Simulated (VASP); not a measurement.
CoSi2, 3 atoms in the cell. It takes space group Cm (No. 8, monoclinic). Conventional cell: a = 6.506 Å, b = 3.757 Å, c = 3.757 Å, α = 90.00°, β = 125.26°, γ = 90.00°. Within 2.7 Å of Co (site symmetry m) lie 8 Si at 2.05 to 2.57 Å. Si (site symmetry m) has 4 Co at 2.05 to 2.57 Å and 4 Si at 2.44 to 2.68 Å within 2.7 Å. Si (site symmetry m) has 4 Co at 2.30 Å and 6 Si at 2.44 to 2.89 Å within 3.0 Å.  This cell differs from its parent crystal: atom 2 (Si) moved by (-0.225, -0.225) A along x and y.

```yaml
Program: VASP 6.6.1
Task: single point
Functional: PBEsol
Potentials_or_basis: VASP PAW PBE potentials, release 64 (Co, Si)
Cutoff: 520 eV
k_mesh: 16 × 16 × 16
Occupations: gaussian, width 0.15 eV
Spin: no spin polarisation
Dipole_correction: no
Further_INCAR_settings: ALGO = Normal; EDIFF = 1e-06; NBANDS = 16
```

Potentials or basis: VASP PAW PBE potentials, release 64 (Co, Si).

Command:

```bash
$ cat potpaw_PBE.64/Co/POTCAR potpaw_PBE.64/Si/POTCAR > POTCAR
$ mpirun -np 1 vasp_std > vasp.out
```

Hardware: 1 thread of Intel(R) Xeon(R) Platinum 8488C (Sapphire Rapids), on a shared host.

Problem. Estimate the wall time of this run.

Solution. It took 7.5 min on 1 thread of Intel(R) Xeon(R) Platinum 8488C (Sapphire Rapids), on a shared host, peak memory 0.69 GiB. Counts: scf iterations 13, k points 1098.
